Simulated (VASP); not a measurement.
Here is a VASP 6.6.1 calculation.

INCAR

```
  PREC = Accurate
  ENCUT = 520
  EDIFF = 1E-6
  ISMEAR = 0
  SIGMA = 0.05
  LREAL = F
  LASPH = T
  NELM = 100
  ALGO = Normal
  ISIF = 2
  LWAVE = F
  LCHARG = F
  GGA = PE
  NBANDS = 15
```

File KPOINTS:

```
Automatic mesh
0
Gamma
  8 8 8
```

File POSCAR:

```
KF
1.0
    0.0000000000      2.7105354767      3.1171157982
    2.5682323642      0.0000000000      3.1171157982
    2.5682323642      2.7105354767      0.0000000000
K F
1 1
Direct
    0.0000000000      0.0000000000      0.0000000000
    0.5000000000      0.5000000000      0.5000000000
```

Potentials or basis: VASP PAW PBE potentials, release 64 (K_sv, F).

Launch:

```sh
$ cat potpaw_PBE.64/K_sv/POTCAR potpaw_PBE.64/F/POTCAR > POTCAR
$ mpirun -np 1 vasp_std > vasp.out
```

What does it give for the pressure?

-0.4 GPa.

Predict the band gap on the k mesh.

5.37 eV.

Stress tensor (GPa, compression positive):
```
 2.34  0.00  0.00
 0.00 -0.68  0.00
 0.00  0.00 -2.96
```

Caveat: the cell differs from its parent crystal (normal strain along x -0.0525, normal strain along z +0.1500); the stress differs along the axes, from -3 to 2 GPa. A k mesh can miss the band edges.

The PBE single point behind this (2 atoms in its input) needed 59 s of wall time on one MPI rank of Intel Xeon Platinum 8259CL (Skylake/Cascade Lake). The host was shared with other jobs.
